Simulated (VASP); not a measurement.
Wanted: the native input for a VASP 6.6.1 run.

| Quantity | Value |
| --- | --- |
| Task | single point |
| Functional | PBEsol |
| Potentials or basis | VASP PAW PBE potentials, release 64 (K_sv, Se, Y_sv) |
| Cutoff | 520 eV |
| k mesh | 6 × 6 × 2 |
| Occupations | fermi-dirac, width 0.03 eV |
| Spin | no spin polarisation |
| Dipole correction | no |
| Further INCAR settings | ALGO = Normal; EDIFF = 1e-06; NBANDS = 42 |

The structure of KYSe2 lies in POSCAR:

```
KYSe2
1.0
    4.2290447084      0.0000000000      0.0000000000
    0.0000000000      4.2290447084      0.0000000000
    0.0000000000      0.0000000000     12.5562322252
K Se Y
2 4 2
Direct
    0.5000000000      0.0000000000      0.8910092578
    0.0000000000      0.5000000000      0.1089907422
    0.5000000000      0.0000000000      0.1645750690
    0.0000000000      0.5000000000      0.3941494527
    0.5000000000      0.0000000000      0.6058505473
    0.0000000000      0.5000000000      0.8354249310
    0.5000000000      0.0000000000      0.3697967498
    0.0000000000      0.5000000000      0.6302032502
```

The input as run:

INCAR

```
ALGO     = Normal         # electronic algorithm
EDIFF    = 1E-6           # SCF threshold, eV
ENCUT    = 520            # plane-wave cutoff, eV
GGA      = PS             # functional
ISIF     = 2              # what is computed and relaxed
ISMEAR   = -1             # smearing method
LASPH    = T              # aspherical terms in the spheres
LCHARG   = F              # write CHGCAR
LREAL    = F              # projectors in reciprocal space
LWAVE    = F              # write WAVECAR
NBANDS   = 42             # bands
NELM     = 60             # most SCF steps
PREC     = Accurate       # precision mode
SIGMA    = 0.03           # smearing width, eV
```

KPOINTS

```
k-points
0
Gamma
  6 6 2
```

Potentials or basis: VASP PAW PBE potentials, release 64 (K_sv, Se, Y_sv).

Command:

```bash
$ cat potpaw_PBE.64/K_sv/POTCAR potpaw_PBE.64/Se/POTCAR potpaw_PBE.64/Y_sv/POTCAR > POTCAR
$ mpirun -np 1 vasp_std > vasp.out
```

Results of the run:

```yaml
Pressure: 0.1 GPa
Largest_force: 0.019 eV/Å
Band_gap_on_the_k_mesh: 0.06 eV
```

Caveat: semilocal functionals underestimate gaps, and a narrow one can read as zero; the PAW data sets were made with another functional, which shifts forces and pressure a little.

It took 2.7 min on 1 thread of AMD EPYC 9R45 96-Core Processor (Zen 5), on a shared host, peak memory 0.39 GiB.
